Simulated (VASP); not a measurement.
# W (Im-3m) in VASP: single point with PBE+D3(BJ)

Aim: the single point of W with PBE+D3(BJ).

Program: VASP 6.6.1. These are calculated values, not measurements. Logs are shortened: lines on timing, memory, paths and dates and some standing lists are left out, and cuts for length are marked.

**1. The cell of the first run**

Symmetry: Im-3m, No. 229, cubic system. Conventional cell: a = 3.160 Å, b = 3.160 Å, c = 3.160 Å, α = 90.00°, β = 90.00°, γ = 90.00°. Within 3.6 Å of W (site symmetry m-3m) lie 14 W at 2.74 to 3.16 Å.

**2. Single point, PBE+D3(BJ)**

File INCAR:

```
ALGO = Normal ; EDIFF = 1E-6
ENCUT = 500 ; GGA = PE
GGA_COMPAT = F ; ISIF = 2
ISMEAR = 0 ; IVDW = 12
LASPH = T ; LCHARG = F
LREAL = F ; LWAVE = F
NBANDS = 13 ; NELM = 120
PREC = Accurate ; SIGMA = 0.1
```

File KPOINTS:

```
k-points
0
Gamma
  18 18 18
```

File POSCAR:

```
W
1.0
   -1.5797573811      1.5797573811      1.5797573811
    1.5797573811     -1.5797573811      1.5797573811
    1.5797573811      1.5797573811     -1.5797573811
W
1
Direct
    0.0000000000      0.0000000000      0.0000000000
```

Potentials or basis: VASP PAW PBE potentials, release 64 (W_sv).

Started as:

```console
$ cat potpaw_PBE.64/W_sv/POTCAR > POTCAR
$ mpirun -np 1 vasp_std > vasp.out
```

OUTCAR:

```text
EDIFF = 1E-6
   ENCUT = 500
   GGA = PE
   ISIF = 2
   ISMEAR = 0
   IVDW = 12
   LASPH = T
   LREAL = F
   NELM = 120
   PREC = Accurate
 IVDW          = 12

 ion  position               nearest neighbor table
   1  0.000  0.000  0.000-

  LATTYP: Found a body centered cubic cell.
 ALAT       =     3.1595147622

  Lattice vectors:

 A1 = (  -1.5797573811,   1.5797573811,   1.5797573811)
 A2 = (   1.5797573811,  -1.5797573811,   1.5797573811)
 A3 = (   1.5797573811,   1.5797573811,  -1.5797573811)

Analysis of symmetry for initial positions (statically):
=====================================================================
 Subroutine PRICEL returns:
 Original cell was already a primitive cell.

 Routine SETGRP: Setting up the symmetry group for a
 body centered cubic supercell.

 Subroutine GETGRP returns: Found 48 space group operations
 (whereof 48 operations were pure point group operations)
 out of a pool of 48 trial point group operations.

The static configuration has the point symmetry O_h .

Analysis of symmetry for dynamics (positions and initial velocities):
=====================================================================
 Subroutine PRICEL returns:
 Original cell was already a primitive cell.

 Routine SETGRP: Setting up the symmetry group for a
 body centered cubic supercell.

 Subroutine GETGRP returns: Found 48 space group operations
 (whereof 48 operations were pure point group operations)
 out of a pool of 48 trial point group operations.

The dynamic configuration has the point symmetry O_h .

 Subroutine INISYM returns: Found 48 space group operations
 (whereof 48 operations are pure point group operations),
 and found     1 'primitive' translations

----------------------------------------------------------------------------------------

                                     Primitive cell

  volume of cell :      15.7700

  direct lattice vectors                    reciprocal lattice vectors
    -1.579757381  1.579757381  1.579757381     0.000000000  0.316504297  0.316504297
     1.579757381 -1.579757381  1.579757381     0.316504297  0.000000000  0.316504297
     1.579757381  1.579757381 -1.579757381     0.316504297  0.316504297  0.000000000

  length of vectors
     2.736220048  2.736220048  2.736220048     0.447604670  0.447604670  0.447604670

  position of ions in fractional coordinates (direct lattice)
     0.000000000  0.000000000  0.000000000

  ion indices of the primitive-cell ions
   primitive index   ion index
                 1           1

----------------------------------------------------------------------------------------

 KPOINTS: k-points

Automatic generation of k-mesh.
 Grid dimensions read from file:
 generate k-points for:   18   18   18

 Generating k-lattice:

  Cartesian coordinates                     Fractional coordinates (reciprocal lattice)
     0.000000000  0.017583572  0.017583572     0.055555556  0.000000000  0.000000000
     0.017583572  0.000000000  0.017583572     0.000000000  0.055555556  0.000000000
     0.017583572  0.017583572  0.000000000     0.000000000  0.000000000  0.055555556

  Length of vectors
     0.024866926  0.024866926  0.024866926

  Shift w.r.t. Gamma in fractional coordinates (k-lattice)
     0.000000000  0.000000000  0.000000000

 Subroutine IBZKPT returns following result:
 ===========================================

 Found    195 irreducible k-points:

 Following reciprocal coordinates:
            Coordinates               Weight
  0.000000  0.000000  0.000000      1.000000
  0.055556  0.000000  0.000000     12.000000
  0.111111  0.000000  0.000000     12.000000
  0.166667  0.000000  0.000000     12.000000
  0.222222  0.000000  0.000000     12.000000
  0.277778  0.000000  0.000000     12.000000
[... 16 lines left out ...]
  0.333333  0.111111  0.000000     48.000000
  0.388889  0.111111 -0.000000     48.000000
 [... further k-points ...]
   k-points           NKPTS =    195   k-points in BZ     NKDIM =    195   number of bands    NBANDS=     13
   number of dos      NEDOS =    301   number of ions     NIONS =      1
   total plane-waves  NPLWV =   8000
   dimension x,y,z NGX =    20 NGY =   20 NGZ =   20
   dimension x,y,z NGXF=    40 NGYF=   40 NGZF=   40
   ions per type =               1
   NGX,Y,Z   is equivalent  to a cutoff of  12.15, 12.15, 12.15 a.u.
   NGXF,Y,Z  is equivalent  to a cutoff of  24.30, 24.30, 24.30 a.u.
 SYSTEM =  unknown system
   PREC   = accura    normal or accurate (medium, high low for compatibility)
   ISTART =      0    job   : 0-new  1-cont  2-samecut
   ICHARG =      2    charge: 1-file 2-atom 10-const
   ISPIN  =      1    spin polarized calculation?
   LNONCOLLINEAR =      F non collinear calculations
   LSORBIT =      F    spin-orbit coupling
   LASPH  =      T    aspherical Exc in radial PAW
   ENCUT  =  500.0 eV  36.75 Ry    6.06 a.u.   4.99  4.99  4.99*2*pi/ulx,y,z
   NELM   =    120;   NELMIN=  2; NELMDL= -5     # of ELM steps
   EDIFF  = 0.1E-05   stopping-criterion for ELM
   LREAL  =      F    real-space projection
   EDIFFG = 0.1E-04   stopping-criterion for IOM
   NSW    =      0    number of steps for IOM
   IBRION =     -1    ionic relax: 0-MD 1-quasi-New 2-CG
   NFREE  =      0    steps in history (QN), initial steepest desc. (CG)
   ISIF   =      2    stress and relaxation
   ISYM   =      2    0-nonsym 1-usesym 2-fastsym
   POTIM  = 0.5000    time-step for ionic-motion
   TEBEG  =    0.0;   TEEND  =   0.0 temperature during run
   PSTRESS=    0.0 pullay stress
   NELECT =      14.0000    total number of electrons
   NUPDOWN=      -1.0000    fix difference up-down
   EMIN   =  10.00;   EMAX   =-10.00  energy-range for DOS
   EFERMI =   0.00;   METHOD = LEGACY
   ISMEAR =     0;   SIGMA  =   0.10  broadening in eV -4-tet -1-fermi 0-gaus
   EFERMI_NEDOS =   21; number of points for ismear=-14 and -15
   IALGO  =     38    algorithm
   IMIX   =      4    mixing-type and parameters
     AMIX     =   0.40;   BMIX     =  1.00
     AMIX_MAG =   1.60;   BMIX_MAG =  1.00
  volume/ion in A,a.u.               =      15.77       106.42
  Fermi-wavevector in a.u.,A,eV,Ry     =   1.573405  2.973304 33.682616  2.475602
  Thomas-Fermi vector in A             =   2.674694
   LORBIT       =      0    0 simple, 1 ext, 2 COOP (PROOUT), +10 PAW based schemes
   GGA     = PE    functional components
   LHFCALC =     F    Hartree Fock is set to
   AEXX    =    0.0000 exact exchange contribution
   IVDW    =    12    specifies the selected vdW correction
   LEPSILON=     F    determine dielectric tensor
   LRPA    =     F    only Hartree local field effects (RPA)
 non-spin polarized calculation
 Gauss-broadening in eV      SIGMA  =   0.10
  energy-cutoff  :      500.00
  volume of cell :       15.77
 maximum number of plane-waves:       418
   NGX =  9   NGY =  9   NGZ =  9

 number of electron      14.0000004 magnetization

 Free energy of the ion-electron system (eV)
  ---------------------------------------------------
  ext. energy  EPLUGINS =         0.00000000
  ---------------------------------------------------
  free energy    TOTEN  =       -12.94153617 eV

  energy without entropy =      -12.93809156  energy(sigma->0) =      -12.93981386

 E-fermi :  11.5153     XC(G=0): -13.6697

 val. band max:       11.5123983114   @ k =  -0.2778   0.3333   0.2222
 cond. band min:      11.5264142841   @ k =   0.5000   0.5000   0.2222
 fundamental gap:      0.0140159727
 Fermi energy:        11.5153393261

 k-point     1 :       0.0000    0.0000    0.0000
  band No.  band energies     occupation
      1     -62.6542      2.00000
      2     -26.2087      2.00000
      3     -26.2087      2.00000
      4     -26.2087      2.00000
      5       1.8526      2.00000
      6      10.2830      2.00000
      7      10.2830      2.00000
      8      10.2830      2.00000
      9      13.7943      0.00000
     10      13.7943      0.00000
     11      26.0471      0.00000
     12      26.0471      0.00000
     13      26.0471      0.00000

 k-point     2 :       0.0556    0.0000    0.0000
  band No.  band energies     occupation
      1     -62.6501      2.00000
      2     -26.2516      2.00000
      3     -26.2221      2.00000
      4     -26.2089      2.00000
      5       2.0035      2.00000
      6      10.1904      2.00000
      7      10.2624      2.00000
      8      10.4284      2.00000
      9      13.6441      0.00000
     10      13.7949      0.00000
     11      26.1776      0.00000
     12      26.3037      0.00000
     13      26.4226      0.00000

 k-point     3 :       0.1111    0.0000    0.0000
  band No.  band energies     occupation
      1     -62.6384      2.00000
      2     -26.3736      2.00000
      3     -26.2602      2.00000
      4     -26.2096      2.00000
      5       2.4393      2.00000
      6       9.9348      2.00000
      7      10.1730      2.00000
      8      10.8599      2.00000
      9      13.3230      0.00000
     10      13.8040      0.00000
     11      26.5061      0.00000
     12      27.0496      0.00000
     13      27.3821      0.00000

 k-point     4 :       0.1667    0.0000    0.0000
  band No.  band energies     occupation
      1     -62.6202      2.00000
      2     -26.5570      2.00000
      3     -26.3183      2.00000
      4     -26.2106      2.00000
      5       3.1050      2.00000
      6       9.5707      2.00000
      7       9.9718      2.00000
      8      11.5631      0.49948
      9      13.0887      0.00000
     10      13.8402      0.00000
     11      26.8000      0.00000
     12      28.2253      0.00000
     13      28.4183      0.00000

 k-point     5 :       0.2222    0.0000    0.0000
  band No.  band energies     occupation
      1     -62.5978      2.00000
      2     -26.7761      2.00000
      3     -26.3887      2.00000
      4     -26.2118      2.00000
      5       3.8933      2.00000
      6       9.1613      2.00000
      7       9.7247      2.00000
      8      12.5119      0.00000
      9      13.0866      0.00000
     10      13.9224      0.00000
     11      26.6362      0.00000
     12      28.5743      0.00000
     13      29.7568      0.00000
[... 257 lines left out ...]
 k-point    22 :       0.2778    0.1111   -0.0000
  band No.  band energies     occupation
      1     -62.5454      2.00000
      2     -27.2086      2.00000
      3     -26.5577      2.00000
      4     -26.2702      2.00000
      5       5.5018      2.00000
      6       8.4563      2.00000
      7       9.5303      2.00000
      8      13.1915      0.00000
      9      14.5309      0.00000
     10      15.6341      0.00000
     11      24.7983      0.00000
     12      26.2804      0.00000
     13      30.7506      0.00000

 k-point    23 :       0.3333    0.1111    0.0000
  band No.  band energies     occupation
      1     -62.5281      2.00000
      2     -27.3483      2.00000
      3     -26.6256      2.00000
      4     -26.2727      2.00000
      5       5.6599      2.00000
      6       8.2238      2.00000
      7      10.2002      2.00000
      8      13.4794      0.00000
      9      14.6758      0.00000
     10      16.9428      0.00000
     11      23.6056      0.00000
     12      24.9245      0.00000
     13      29.4413      0.00000

 k-point    24 :       0.3889    0.1111   -0.0000
  band No.  band energies     occupation
      1     -62.5168      2.00000
      2     -27.4380      2.00000
      3     -26.6699      2.00000
      4     -26.2742      2.00000
      5       5.6522      2.00000
      6       8.0813      2.00000
      7      10.9363      2.00000
      8      13.5656      0.00000
      9      14.9080      0.00000
     10      17.9964      0.00000
     11      22.5195      0.00000
     12      24.1151      0.00000
     13      28.4197      0.00000

 [... further k-points ...]

------------------------ aborting loop because EDIFF is reached ----------------------------------------

 Edisp (eV)   -0.69902

 E8    (eV) :    -0.3584

  FORCE on cell =-STRESS in cart. coord.  units (eV):
  Direction    XX          YY          ZZ          XY          YZ          ZX
  --------------------------------------------------------------------------------------
  -------------------------------------------------------------------------------------
  Total       0.05211     0.05211     0.05211     0.00000     0.00000    -0.00000
  in kB       5.29418     5.29418     5.29418     0.00000     0.00000    -0.00000
  external pressure =        5.29 kB  Pullay stress =        0.00 kB

 VOLUME and BASIS-vectors are now :
 -----------------------------------------------------------------------------
  energy-cutoff  :      500.00
  volume of cell :       15.77
      direct lattice vectors                 reciprocal lattice vectors
    -1.579757381  1.579757381  1.579757381     0.000000000  0.316504297  0.316504297
     1.579757381 -1.579757381  1.579757381     0.316504297  0.000000000  0.316504297
     1.579757381  1.579757381 -1.579757381     0.316504297  0.316504297  0.000000000

 POSITION                                       TOTAL-FORCE (eV/Angst)
 -----------------------------------------------------------------------------------
      0.00000      0.00000      0.00000         0.000000      0.000000     -0.000000
 -----------------------------------------------------------------------------------
    total drift:                                0.000000     -0.000000      0.000000

  FREE ENERGIE OF THE ION-ELECTRON SYSTEM (eV)
  ---------------------------------------------------
  free  energy   TOTEN  =       -13.6405517108 eV

  energy  without entropy=      -13.6371070959  energy(sigma->0) =      -13.63882940
```

It took 21 s on 1 thread of Intel Xeon 8481C, shared host; peak memory 0.16 GiB.

Results:

```
Free energy                : -13.6406 eV
Pressure                   : 0.5 GPa
Band gap on the k mesh     : zero (bands 7 and 8 overlap by 6.44 eV)
Dispersion energy per atom : -0.699 eV
```

Levels at points of the mesh, in eV from the Fermi level:
| k point | band 4 | band 5 | band 6 | band 7 | band 8 | band 9 | band 10 | band 11 |
| --- | --- | --- | --- | --- | --- | --- | --- | --- |
| (0.00, 0.00, 0.00) | -37.72 | -9.66 | -1.23 | -1.23 | -1.23 | 2.28 | 2.28 | 14.53 |
| (0.50, 0.00, 0.00) | -37.73 | -6.31 | -3.59 | 0.70 | 2.18 | 3.16 | 6.20 | 11.17 |
| (0.50, 0.50, 0.50) | -38.64 | -5.87 | -5.87 | 5.21 | 5.21 | 5.21 | 8.29 | 8.29 |

Caveat: spin-orbit coupling is left out, which moves the levels of the heavy elements.
